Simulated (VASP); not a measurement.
# PbS2 (R3m) in VASP: notebook

Aim: see how the results for PbS2 move with the level of theory and the settings. Levels: r2SCAN, PBE. Tasks: single point.

Everything below comes from runs of VASP 6.6.1. Logs are shortened: lines on timing, memory, paths and dates and some standing lists are left out, and cuts for length are marked.

## Step 1: The cell of the first run

Symmetry: R3m, No. 160, trigonal system. The conventional cell has a = 3.831 Å, b = 3.831 Å, c = 16.217 Å, α = 90.00°, β = 90.00°, γ = 120.00°. Pb (site symmetry 3m) has 6 S at 2.76 to 2.80 Å within 3.6 Å. Within 3.9 Å of S (site symmetry 3m) lie 3 Pb at 2.80 Å and 10 S at 3.01 to 3.83 Å. S (site symmetry 3m) has 3 Pb at 2.76 Å and 4 S at 3.01 to 3.37 Å within 3.6 Å.

## Step 2: Single point, r2SCAN

POSCAR reads:

```
PbS2
1.0
    1.9156248482      1.1059865218      5.4056713801
   -1.9156248482      1.1059865218      5.4056713801
    0.0000000000     -2.2119730435      5.4056713801
Pb S
1 2
Direct
   -0.0012367131     -0.0012367131     -0.0012367131
    0.4378043364      0.4378043364      0.4378043364
    0.2300990435      0.2300990435      0.2300990435
```

INCAR.step1 reads:

```
SYSTEM = PbS2
  PREC = Accurate
  ENCUT = 550
  ISMEAR = -1
  SIGMA = 0.02
  LREAL = .False.
  LASPH = .True.
  NELM = 120
  NBANDS = 20
  GGA = PE
  ALGO = Normal
  EDIFF = 1E-5
  LWAVE = .True.
  LCHARG = .False.
  GGA_COMPAT = .False.
```

INCAR.step2 reads:

```
SYSTEM = PbS2
  PREC = Accurate
  ENCUT = 550
  EDIFF = 1E-6
  ISMEAR = -1
  SIGMA = 0.02
  LREAL = .False.
  LASPH = .True.
  NELM = 120
  ALGO = Normal
  ISIF = 2
  LWAVE = .False.
  LCHARG = .True.
  METAGGA = R2SCAN
  LMIXTAU = .True.
  LELF = .True.
  LVHAR = .True.
  NBANDS = 20
  ISTART = 1
  GGA_COMPAT = .False.
```

KPOINTS reads:

```
Automatic mesh
0
Gamma
  6 6 6
  0 0 0
```

Potentials or basis: VASP PAW PBE potentials, release 64 (Pb_d, S).

Launch:

```sh
> cat potpaw_PBE.64/Pb_d/POTCAR potpaw_PBE.64/S/POTCAR > POTCAR
> cp INCAR.step1 INCAR
> mpirun -np 1 vasp_std > vasp.out
> cp INCAR.step2 INCAR
> mpirun -np 1 vasp_std > vasp.out
```

OUTCAR:

```text
SYSTEM = PbS2
   PREC = Accurate
   ENCUT = 550
   EDIFF = 1E-6
   ISMEAR = -1
   LREAL = .False.
   LASPH = .True.
   NELM = 120
   ISIF = 2
   METAGGA = R2SCAN
   ISTART = 1

 ion  position               nearest neighbor table
   1  0.999  0.999  0.999-   3 2.76   3 2.76   3 2.76   2 2.80   2 2.80   2 2.80
   2  0.438  0.438  0.438-   1 2.80   1 2.80   1 2.80
   3  0.230  0.230  0.230-   1 2.76   1 2.76   1 2.76

  LATTYP: Found a trigonal (rhomboedric) cell.
 ALAT       =     5.8407283634
 COS(alpha) =     0.7848621117

  Lattice vectors:

 A1 = (   1.9156248482,   1.1059865218,   5.4056713801)
 A2 = (  -1.9156248482,   1.1059865218,   5.4056713801)
 A3 = (   0.0000000000,  -2.2119730435,   5.4056713801)

Analysis of symmetry for initial positions (statically):
=====================================================================
 Subroutine PRICEL returns:
 Original cell was already a primitive cell.

 Routine SETGRP: Setting up the symmetry group for a
 trigonal (rhombohedral) supercell.

 Subroutine GETGRP returns: Found  6 space group operations
 (whereof  6 operations were pure point group operations)
 out of a pool of 12 trial point group operations.

The static configuration has the point symmetry C_3v.

Analysis of symmetry for dynamics (positions and initial velocities):
=====================================================================
 Subroutine PRICEL returns:
 Original cell was already a primitive cell.

 Routine SETGRP: Setting up the symmetry group for a
 trigonal (rhombohedral) supercell.

 Subroutine GETGRP returns: Found  6 space group operations
 (whereof  6 operations were pure point group operations)
 out of a pool of 12 trial point group operations.

The dynamic configuration has the point symmetry C_3v.

 Subroutine INISYM returns: Found  6 space group operations
 (whereof  6 operations are pure point group operations),
 and found     1 'primitive' translations

----------------------------------------------------------------------------------------

                                     Primitive cell

  volume of cell :      68.7165

  direct lattice vectors                    reciprocal lattice vectors
     1.915624848  1.105986522  5.405671380     0.261011440  0.150695025  0.061663632
    -1.915624848  1.105986522  5.405671380    -0.261011440  0.150695025  0.061663632
     0.000000000 -2.211973044  5.405671380     0.000000000 -0.301390050  0.061663632
[... 78 lines left out ...]
   ISTART =      1    job   : 0-new  1-cont  2-samecut
   ICHARG =      0    charge: 1-file 2-atom 10-const
   ISPIN  =      1    spin polarized calculation?
   LNONCOLLINEAR =      F non collinear calculations
   LSORBIT =      F    spin-orbit coupling
   LASPH  =      T    aspherical Exc in radial PAW
   ENCUT  =  550.0 eV  40.42 Ry    6.36 a.u.  11.17 11.17 11.17*2*pi/ulx,y,z
   NELM   =    120;   NELMIN=  2; NELMDL=  0     # of ELM steps
   EDIFF  = 0.1E-05   stopping-criterion for ELM
   LREAL  =      F    real-space projection
   EDIFFG = 0.1E-04   stopping-criterion for IOM
   NSW    =      0    number of steps for IOM
   IBRION =     -1    ionic relax: 0-MD 1-quasi-New 2-CG
   NFREE  =      0    steps in history (QN), initial steepest desc. (CG)
   ISIF   =      2    stress and relaxation
   ISYM   =      2    0-nonsym 1-usesym 2-fastsym
   POTIM  = 0.5000    time-step for ionic-motion
   TEBEG  =    0.0;   TEEND  =   0.0 temperature during run
   PSTRESS=    0.0 pullay stress
   NELECT =      26.0000    total number of electrons
   NUPDOWN=      -1.0000    fix difference up-down
   EMIN   =  10.00;   EMAX   =-10.00  energy-range for DOS
   EFERMI =   0.00;   METHOD = LEGACY
   ISMEAR =    -1;   SIGMA  =   0.02  broadening in eV -4-tet -1-fermi 0-gaus
   EFERMI_NEDOS =   21; number of points for ismear=-14 and -15
   IALGO  =     38    algorithm
   IMIX   =      4    mixing-type and parameters
     AMIX     =   0.40;   BMIX     =  1.00
     AMIX_MAG =   1.60;   BMIX_MAG =  1.00
  volume/ion in A,a.u.               =      22.91       154.57
  Fermi-wavevector in a.u.,A,eV,Ry     =   1.184074  2.237576 19.075797  1.402031
  Thomas-Fermi vector in A             =   2.320296
   LORBIT       =      0    0 simple, 1 ext, 2 COOP (PROOUT), +10 PAW based schemes
   METAGGA = R2SCAN    functional components
   LHFCALC =     F    Hartree Fock is set to
   AEXX    =    0.0000 exact exchange contribution
   IVDW    =     0    specifies the selected vdW correction
   LEPSILON=     F    determine dielectric tensor
   LRPA    =     F    only Hartree local field effects (RPA)
 non-spin polarized calculation
  energy-cutoff  :      550.00
  volume of cell :       68.72
 maximum number of plane-waves:      2037
 NGX is ok and might be reduce to    48
   NGX = 23   NGY = 23   NGZ = 23

 number of electron      26.0000000 magnetization

 Free energy of the ion-electron system (eV)
  ---------------------------------------------------
  ext. energy  EPLUGINS =         0.00000000
  ---------------------------------------------------
  free energy    TOTEN  =       -71.92612828 eV

  energy without entropy =      -71.92262447  energy(sigma->0) =      -71.92437637

 E-fermi :   5.4714     XC(G=0): -10.5425

 val. band max:        5.4566450900   @ k =   0.3333   0.1667   0.0000
 cond. band min:       5.4989524231   @ k =  -0.1667   0.1667   0.1667
 fundamental gap:      0.0423073331
 Fermi energy:         5.4714261400

 k-point     1 :       0.0000    0.0000    0.0000
  band No.  band energies     occupation
      1     -11.9516      2.00000
      2     -11.9516      2.00000
      3     -11.8671      2.00000
      4     -11.8325      2.00000
      5     -11.8325      2.00000
      6      -9.4126      2.00000
[... 541 lines left out ...]
     19      14.6546      0.00000
     20      15.2546      0.00000

 [... further k-points ...]
[... 5 lines left out ...]
  --------------------------------------------------------------------------------------
  -------------------------------------------------------------------------------------
  Total        0.3326728      0.3326728      0.5376140      0.0000000      0.0000000      0.0000000
  in kB        7.7565164      7.7565164     12.5348741      0.0000000      0.0000000      0.0000000
  external PRESSURE =       9.3493023 kB  Pullay stress =       0.0000000 kB

 VOLUME and BASIS-vectors are now :
 -----------------------------------------------------------------------------
  energy-cutoff  :      550.00
  volume of cell :       68.72
      direct lattice vectors                 reciprocal lattice vectors
     1.915624848  1.105986522  5.405671380     0.261011440  0.150695025  0.061663632
    -1.915624848  1.105986522  5.405671380    -0.261011440  0.150695025  0.061663632
     0.000000000 -2.211973044  5.405671380     0.000000000 -0.301390050  0.061663632

 POSITION                                       TOTAL-FORCE (eV/Angst)
 -----------------------------------------------------------------------------------
      0.00000      0.00000     16.19696         0.000000      0.000000      0.036773
      0.00000      0.00000      7.09988         0.000000     -0.000000     -0.092926
      0.00000      0.00000      3.73152         0.000000      0.000000      0.056153
 -----------------------------------------------------------------------------------
    total drift:                               -0.000000      0.000000      0.000263

  FREE ENERGIE OF THE ION-ELECTRON SYSTEM (eV)
  ---------------------------------------------------
  free  energy   TOTEN  =       -71.9261282768 eV

  energy  without entropy=      -71.9226244665  energy(sigma->0) =      -71.92437637
```

Run time: 5.5 min. Hardware: 1 thread of Intel Xeon 8481C, shared host; peak memory 0.37 GiB.

Results:

```
Free energy            : -71.9261 eV
Pressure               : 0.9 GPa
Largest force          : 0.093 eV/Å
Band gap on the k mesh : zero (bands 13 and 14 overlap by 1.09 eV)
```

Forces in eV/Å, atoms in the order of the input:
```
Pb   0.000  0.000  0.037
S    0.000  0.000 -0.093
S    0.000  0.000  0.056
```

Levels at points of the mesh, in eV from the Fermi level:
| k point | band 11 | band 12 | band 13 | band 14 | band 15 | band 16 |
| --- | --- | --- | --- | --- | --- | --- |
| (0.00, 0.00, 0.00) | -1.15 | -1.15 | -1.13 | -0.65 | 4.95 | 4.95 |
| (0.50, 0.00, 0.00) | -2.26 | -2.13 | -2.08 | 0.36 | 2.56 | 4.99 |
| (0.50, 0.50, 0.00) | -3.03 | -2.03 | -0.46 | 0.86 | 3.69 | 4.47 |
| (0.50, 0.50, 0.50) | -1.96 | -0.49 | -0.49 | 1.16 | 4.10 | 4.58 |

Caveat: the PAW data sets were made with another functional, which shifts forces and pressure a little; spin-orbit coupling is left out, which moves the levels of the heavy elements.

## Step 3: Single point, PBE

INCAR reads:

```
SYSTEM = PbS2
ALGO = Normal ; EDIFF = 1E-6
ENCUT = 500 ; GGA = PE
GGA_COMPAT = .FALSE. ; ISIF = 2
ISMEAR = -1 ; LASPH = .TRUE.
LCHARG = .FALSE. ; LREAL = .FALSE.
LWAVE = .FALSE. ; NBANDS = 20
NELM = 120 ; PREC = Accurate
SIGMA = 0.02
```

KPOINTS reads:

```
k-points
0
G
  6 6 6
  0 0 0
```

POSCAR is that of step 2.

Potentials or basis: VASP PAW PBE potentials, release 64 (Pb_d, S).

Launch:

```sh
> cat potpaw_PBE.64/Pb_d/POTCAR potpaw_PBE.64/S/POTCAR > POTCAR
> mpirun -np 1 vasp_std > vasp.out
```

OUTCAR:

```text
SYSTEM = PbS2
   EDIFF = 1E-6
   ENCUT = 500
   GGA = PE
   ISIF = 2
   ISMEAR = -1
   LASPH = .TRUE.
   LREAL = .FALSE.
   NELM = 120
   PREC = Accurate

 ion  position               nearest neighbor table
   1  0.999  0.999  0.999-   3 2.76   3 2.76   3 2.76   2 2.80   2 2.80   2 2.80
   2  0.438  0.438  0.438-   1 2.80   1 2.80   1 2.80
   3  0.230  0.230  0.230-   1 2.76   1 2.76   1 2.76

  LATTYP: Found a trigonal (rhomboedric) cell.
 ALAT       =     5.8407283634
 COS(alpha) =     0.7848621117

  Lattice vectors:

 A1 = (   1.9156248482,   1.1059865218,   5.4056713801)
[... 193 lines left out ...]
      6      -8.6137      2.00000
[... 541 lines left out ...]
     19      14.2871      0.00000
     20      14.8619      0.00000

 [... further k-points ...]
[... 5 lines left out ...]
  --------------------------------------------------------------------------------------
  -------------------------------------------------------------------------------------
  Total        1.0466097      1.0466097      0.9358228      0.0000000      0.0000000      0.0000000
  in kB       24.4024908     24.4024908     21.8194105      0.0000000      0.0000000      0.0000000
  external PRESSURE =      23.5414640 kB  Pullay stress =       0.0000000 kB

 VOLUME and BASIS-vectors are now :
 -----------------------------------------------------------------------------
  energy-cutoff  :      500.00
  volume of cell :       68.72
      direct lattice vectors                 reciprocal lattice vectors
     1.915624848  1.105986522  5.405671380     0.261011440  0.150695025  0.061663632
    -1.915624848  1.105986522  5.405671380    -0.261011440  0.150695025  0.061663632
     0.000000000 -2.211973044  5.405671380     0.000000000 -0.301390050  0.061663632

 POSITION                                       TOTAL-FORCE (eV/Angst)
 -----------------------------------------------------------------------------------
      0.00000      0.00000     16.19696         0.000000      0.000000      0.046531
      0.00000      0.00000      7.09988         0.000000      0.000000      0.148786
      0.00000      0.00000      3.73152         0.000000     -0.000000     -0.195317
 -----------------------------------------------------------------------------------
    total drift:                               -0.000000      0.000000      0.000432

  FREE ENERGIE OF THE ION-ELECTRON SYSTEM (eV)
  ---------------------------------------------------
  free  energy   TOTEN  =       -11.2373556548 eV

  energy  without entropy=      -11.2328147986  energy(sigma->0) =      -11.23508523
```

OSZICAR:

```text
N       E                     dE             d eps       ncg     rms          rms(c)
DAV:   1     0.224808048647E+03    0.22481E+03   -0.11962E+04  1280   0.128E+03
DAV:   2     0.939317379089E+01   -0.21541E+03   -0.20722E+03  1380   0.338E+02
DAV:   3    -0.109159559389E+02   -0.20309E+02   -0.19872E+02  1696   0.109E+02
DAV:   4    -0.115750716861E+02   -0.65912E+00   -0.65747E+00  1516   0.201E+01
DAV:   5    -0.116030442555E+02   -0.27973E-01   -0.27969E-01  1852   0.437E+00    0.748E+00
DAV:   6    -0.112461926850E+02    0.35685E+00   -0.94276E-01  1972   0.105E+01    0.505E+00
DAV:   7    -0.112361926373E+02    0.10000E-01   -0.16309E-01  1532   0.234E+00    0.185E+00
DAV:   8    -0.112370863126E+02   -0.89368E-03   -0.18957E-02  1720   0.124E+00    0.351E-01
DAV:   9    -0.112372463236E+02   -0.16001E-03   -0.19113E-03  1568   0.309E-01    0.133E-01
DAV:  10    -0.112373017544E+02   -0.55431E-04   -0.41728E-04  1536   0.117E-01    0.559E-02
DAV:  11    -0.112373518587E+02   -0.50104E-04   -0.66354E-05  1444   0.533E-02    0.178E-02
DAV:  12    -0.112373537981E+02   -0.19395E-05   -0.48744E-06  1728   0.149E-02    0.115E-02
DAV:  13    -0.112373556563E+02   -0.18581E-05   -0.33469E-06  1444   0.143E-02    0.248E-03
DAV:  14    -0.112373556548E+02    0.14597E-08   -0.77965E-08   856   0.203E-03
   1 F= -.11237356E+02 E0= -.11235085E+02  d E =-.454086E-02
```

It took 1.9 min on 1 thread of Intel Xeon 8481C, shared host; peak memory 0.31 GiB.

Results:

| Property | Result |
| --- | --- |
| Free energy | -11.2374 eV |
| Pressure | 2.4 GPa |
| Largest force | 0.195 eV/Å |
| Band gap on the k mesh | zero (bands 13 and 14 overlap by 1.11 eV) |

Forces on the atoms (eV/Å):
```
Pb   0.000  0.000  0.047
S    0.000  0.000  0.149
S    0.000  0.000 -0.195
```

Levels at points of the mesh, in eV from the Fermi level:
| k point | band 9 | band 10 | band 11 | band 12 | band 13 | band 14 | band 15 | band 16 | band 17 | band 18 |
| --- | --- | --- | --- | --- | --- | --- | --- | --- | --- | --- |
| (0.00, 0.00, 0.00) | -1.37 | -1.37 | -1.20 | -1.03 | -1.03 | -0.66 | 4.58 | 4.69 | 4.69 | 8.43 |
| (0.50, 0.00, 0.00) | -4.80 | -2.80 | -2.11 | -2.02 | -1.99 | 0.33 | 2.31 | 4.66 | 5.73 | 8.66 |
| (0.50, 0.50, 0.00) | -4.94 | -3.10 | -2.94 | -1.93 | -0.38 | 0.80 | 3.41 | 4.20 | 4.77 | 6.31 |
| (0.50, 0.50, 0.50) | -2.75 | -1.81 | -1.81 | -0.41 | -0.41 | 1.06 | 3.66 | 4.34 | 4.34 | 5.81 |

Caveat: spin-orbit coupling is left out, which moves the levels of the heavy elements.

The gap in the log of VASP goes by the Fermi energy; the results here count the filled bands.